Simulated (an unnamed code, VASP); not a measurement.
BiTe: VASP beside the unnamed code

INCAR

```
  PREC = Accurate
  ENCUT = 500
  EDIFF = 1E-6
  ISMEAR = 0
  SIGMA = 0.15
  LREAL = F
  LASPH = T
  NELM = 120
  ALGO = Normal
  ISIF = 2
  LWAVE = F
  LCHARG = T
  GGA = PS
  LELF = T
  LVHAR = T
  NBANDS = 18
  GGA_COMPAT = F
```

File KPOINTS:

```
Automatic mesh
0
Gamma
  16 16 16
```

File POSCAR:

```
BiTe
1.0
    0.0000000000      3.1971538277      3.2930684425
    3.1971538277      0.0000000000      3.2930684425
    3.1971538277      3.1971538277      0.0000000000
Bi Te
1 1
Direct
    0.0000000000      0.0000000000      0.0000000000
    0.5000000000      0.5000000000      0.5000000000
```

Input for the unnamed code:

```yaml
crystal:
  lattice:
    - [0.0, 3.1971538277, 3.2930684425]
    - [3.1971538277, 0.0, 3.2930684425]
    - [3.1971538277, 3.1971538277, 0.0]
  atoms:
    - { symbol: Bi, position: [0.0, 0.0, 0.0] }
    - { symbol: Te, position: [0.5, 0.5, 0.5] }
basis:
  ecutwfc: 420
kpoints:
  mp_grid: { grid: [16, 16, 16] }
hamiltonian:
  xc: pbesol
scf:
  occupations: { method: gaussian, width: 0.15 }
output:
  forces: true
  stress: true
  eigenvalues: true
```

Change from the starting cell: strain +0.000 along x and y, +0.030 along z, atoms carried along.

Alike in both runs: task single point; functional PBEsol; k mesh 16 × 16 × 16; occupations gaussian, width 0.15 eV; no spin polarisation.

```csv
,VASP,unnamed code
version,VASP 6.6.1,unnamed code
potentials or method,"VASP PAW PBE potentials, release 64 (Bi_d, Te)","scalar-relativistic, plane waves, PAW"
plane-wave cutoff (eV),500,420
valence electrons in the cell,21,31
```

```csv
,VASP,unnamed code,unnamed code less VASP
gap on the k mesh at the Fermi level (eV),none,none,-
pressure (GPa),-1.4,-1.4,+0.02
"traceless stress, the component that is largest in VASP (GPa)",-1.58,-1.58,+0.003
```

VASP's potentials were made for PBE, not for PBEsol. A gap of «none» marks a metal or a gap that the smearing closes. With one functional, cell and mesh, what is left measures potentials, basis and numerics. VASP's potentials hold 21 valence electrons a cell and the unnamed code's 31, so a difference there can come from the potentials and not from the codes.

Neither program's run includes spin-orbit coupling.

Run times:

- unnamed code: 6.8 s of wall time on 2 threads of an Intel Xeon 6975P-C (Granite Rapids), started by `dft run input.yaml --threads 2 --pin off --max-ram 5120MiB --backend cpu --events-out ev --progress --plain --runs-dir out`.

Each run was timed once on a host shared with other jobs, which can slow it. A time includes anything else that the run computed. The unnamed code was a development build.
